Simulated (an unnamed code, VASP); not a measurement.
SbP: VASP beside the unnamed code

```
Sb P
1.0
     3.30227    0.00000    0.00000
     0.00000    3.30227    0.00000
     0.00000    0.00000    4.32833
Sb P
1 1
Cartesian
  1.6511 1.6511 2.1642
  0.0000 0.0000 0.0000
```

Alike in both runs: task single point; functional r2SCAN; k mesh 6 × 6 × 4; occupations gaussian, width 0.1 eV; no spin polarisation.

|  | VASP | unnamed code |
| --- | --- | --- |
| version | VASP 6.6.1 | unnamed code |
| potentials or method | VASP PAW PBE potentials, release 64 (Sb, P) | scalar-relativistic, plane waves, PAW |
| plane-wave cutoff (eV) | 520 | 500 |
| valence electrons in the cell | 10 | 20 |

```csv
,VASP,unnamed code,unnamed code less VASP
gap on the k mesh at the Fermi level (eV),none,none,-
pressure (GPa),-8.5,-8.3,+0.14
"traceless stress, the component that is largest in VASP (GPa)",-5.10,-5.13,-0.030
```

VASP's potentials were made for PBE, not for r2SCAN. A gap of «none» marks a metal or a gap that the smearing closes. With one functional, cell and mesh, what is left measures potentials, basis and numerics. VASP's potentials hold 10 valence electrons a cell and the unnamed code's 20, so a difference there can come from the potentials and not from the codes.

The k mesh is coarse, so the values compare programs but aren't converged. Spin-orbit coupling is off throughout.

Time and hardware:

- unnamed code: 1.4 s of wall time on 1 thread of an AMD EPYC 9B45 (Zen 5), started by `dft run input.yaml --threads 1 --pin off --max-ram 2560MiB --backend cpu --events-out ev --progress --plain --runs-dir out`.

Each run was timed once on a shared host, so it is rough. A time includes anything else that the run computed. The unnamed code was a development build.
